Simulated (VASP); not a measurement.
Wanted: the native input for a VASP 6.6.1 run.

- Task: single point
- Functional: PBE
- Potentials or basis: VASP PAW PBE potentials, release 64 (Mn_pv, Sn_d)
- Cutoff: 520 eV
- k mesh: 7 × 7 × 8
- Occupations: fermi-dirac, width 0.05 eV
- Spin: no spin polarisation
- Dipole correction: no
- Further INCAR settings: ALGO = Normal; EDIFF = 1e-07; NBANDS = 63

The structure of Mn3Sn lies in POSCAR:

```
Mn3Sn
1.0
    5.6700000000      0.0000000000      0.0000000000
   -2.8350000000      4.9103640400      0.0000000000
    0.0000000000      0.0000000000      4.5300000000
Mn Sn
6 2
Direct
    0.8330000000      0.6660000000      0.2500000000
    0.1670000000      0.8330000000      0.7500000000
    0.3340000000      0.1670000000      0.2500000000
    0.1670000000      0.3340000000      0.7500000000
    0.8330000000      0.1670000000      0.2500000000
    0.6660000000      0.8330000000      0.7500000000
    0.3333333300      0.6666666700      0.2500000000
    0.6666666700      0.3333333300      0.7500000000
```

The input as run:

INCAR

```
SYSTEM = Mn3Sn
ALGO = Normal ; EDIFF = 1E-7
ENCUT = 520 ; GGA = PE
ISIF = 2 ; ISMEAR = -1
LASPH = .True. ; LCHARG = .True.
LELF = .True. ; LREAL = .False.
LVHAR = .True. ; LWAVE = .False.
NBANDS = 63 ; NELM = 100
PREC = Accurate ; SIGMA = 0.05
```

KPOINTS

```
k-points
0
Gamma
  7 7 8
  0 0 0
```

Potentials or basis: VASP PAW PBE potentials, release 64 (Mn_pv, Sn_d).

Command:

```bash
$ cat potpaw_PBE.64/Mn_pv/POTCAR potpaw_PBE.64/Sn_d/POTCAR > POTCAR
$ mpirun -np 1 vasp_std > vasp.out
```

Results of the run:

```
Pressure               : -24.0 GPa
Largest force          : 0.556 eV/Å
Band gap on the k mesh : zero (bands 53 and 54 overlap by 0.24 eV)
```

Caveat: the cell stands under tension; spin-orbit coupling is left out, which moves the levels of the heavy elements; the run has no spin polarisation.

Run time: 5.3 min on 1 thread of Intel(R) Xeon(R) Platinum 8375C CPU @ 2.90GHz (Ice Lake) (shared host), peak memory 0.39 GiB.
